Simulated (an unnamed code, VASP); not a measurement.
Re: VASP beside the unnamed code

The input INCAR:

```
SYSTEM = Re
PREC = Accurate
ENCUT = 560
EDIFF = 1E-6
ISMEAR = 0
SIGMA = 0.15
LREAL = .False.
LASPH = .True.
NELM = 120
ALGO = Normal
ISIF = 2
LWAVE = .False.
LCHARG = .False.
GGA = PS
NBANDS = 22
GGA_COMPAT = .False.
```

KPOINTS

```
Automatic mesh
0
Gamma
  18 18 10
  0 0 0
```

The input POSCAR:

```
Re
1.0
    2.7274678575      0.0000000000      0.0000000000
   -1.3637339288      2.3620564526      0.0000000000
    0.0000000000      0.0000000000      4.4064109239
Re
2
Direct
    0.3333333333      0.6666666667      0.2187843934
    0.6666666667      0.3333333333      0.7812156066
```

Input for the unnamed code:

```yaml
crystal:
  lattice:
    - [2.7274678575, 0.0, 0.0]
    - [-1.3637339288, 2.3620564526, 0.0]
    - [0.0, 0.0, 4.4064109239]
  atoms:
    - { symbol: Re, position: [0.3333333333, 0.6666666667, 0.2187843934] }
    - { symbol: Re, position: [0.6666666667, 0.3333333333, 0.7812156066] }
basis:
  ecutwfc: 420
kpoints:
  mp_grid: { grid: [18, 18, 10] }
hamiltonian:
  xc: pbesol
  pseudopotentials: { kind: paw }
scf:
  occupations: { method: gaussian, width: 0.15 }
output:
  forces: true
  stress: true
  eigenvalues: true
```

Change from the starting cell: mode 4 frozen in at -0.139 Å, equal normal strain along x, y and z -0.0083.

Alike in both runs: task single point; functional PBEsol; k mesh 18 × 18 × 10; occupations gaussian, width 0.15 eV; no spin polarisation.

|  | VASP | unnamed code |
| --- | --- | --- |
| version | VASP 6.6.1 | unnamed code |
| potentials or method | VASP PAW PBE potentials, release 64 (Re_sv_GW) | scalar-relativistic, plane waves, PAW |
| plane-wave cutoff (eV) | 560 | 420 |
| valence electrons in the cell | 30 | 30 |

The unnamed code gave:

| Property | Result |
| --- | --- |
| gap on the k mesh at the Fermi level (eV) | none |
| pressure (GPa) | 25.2 |
| traceless stress, the component that is largest in VASP (GPa) | 8.20 |
| rms of the force components (eV/Å) | 2.389 |

Estimate VASP's values.

gap on the k mesh at the Fermi level (eV): none; pressure (GPa): 23.1; traceless stress, the component that is largest in VASP (GPa): 8.27; rms of the force components (eV/Å): 2.382.

VASP's potentials were made for PBE, not for PBEsol. Atom by atom the forces differ by 0.006 eV/Å (rms over components). A gap of «none» marks a metal or a gap that the smearing closes. The functional is the same, so the differences come from potentials, cutoffs and numerics.

Neither program's run includes spin-orbit coupling.

Time and hardware:

- unnamed code: 14 s of wall time on 1 thread of an Arm Neoverse N1, started by `dft run input.yaml --threads 1 --pin off --max-ram 2048MiB --backend cpu --events-out ev --progress --plain --runs-dir out`.

Each time is that of a single run on a shared host, so it is rough. A run may also have computed things that aren't shown. The unnamed code was a development build. These times show the scale of the cost.
